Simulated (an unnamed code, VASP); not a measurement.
# Two plane-wave programs on YNb4N

```
Y Nb N
1.0
     3.89093    0.00000    0.00000
     0.00000    3.89093    0.00000
     0.00000    0.00000    7.87740
Y Nb N
1 4 1
Direct
  0.50000 0.50000 0.50000
  0.00000 0.50000 0.83370
  0.50000 0.00000 0.83370
  0.00000 0.50000 0.16630
  0.50000 0.00000 0.16630
  0.00000 0.00000 0.00000
```

Change from the starting cell: species swapped into the MgTiH4 type (P4/mmm, No. 123).

Alike in both runs: task relaxation of cell and atoms; functional PBE; k mesh 10 × 10 × 6; occupations gaussian, width 0.1 eV; no spin polarisation.

```csv
,VASP,unnamed code
version,VASP 6.6.1,unnamed code
potentials or method,"VASP PAW PBE potentials, release 64 (Y_sv, Nb_sv, N)","scalar-relativistic, plane waves, PAW"
plane-wave cutoff (eV),600,420
valence electrons in the cell,68,68
```

|  | VASP | unnamed code | unnamed code less VASP |
| --- | --- | --- | --- |
| gap on the k mesh at the Fermi level, each at its own relaxed structure (eV) | none | none | - |
| relaxed volume (Å³/atom) | 19.83 | 19.86 | +0.035 |
| relaxed length of the cell vector where the two differ most in proportion (Å) | 7.903 | 7.908 | +0.0051 |

A gap of «none» marks a metal or a gap that the smearing closes.

Time and hardware:

- unnamed code: 153 s of wall time on 1 thread of an Arm Neoverse V1, started by `dft run input.yaml --threads 1 --pin off --max-ram 2560MiB --backend cpu --events-out ev --progress --plain --runs-dir out`.

Each time is that of a single run on a host shared with other jobs, which can slow it. The unnamed code's time covers its whole relaxation, of 5 steps. The unnamed code was a development build. These times show the scale of the cost.
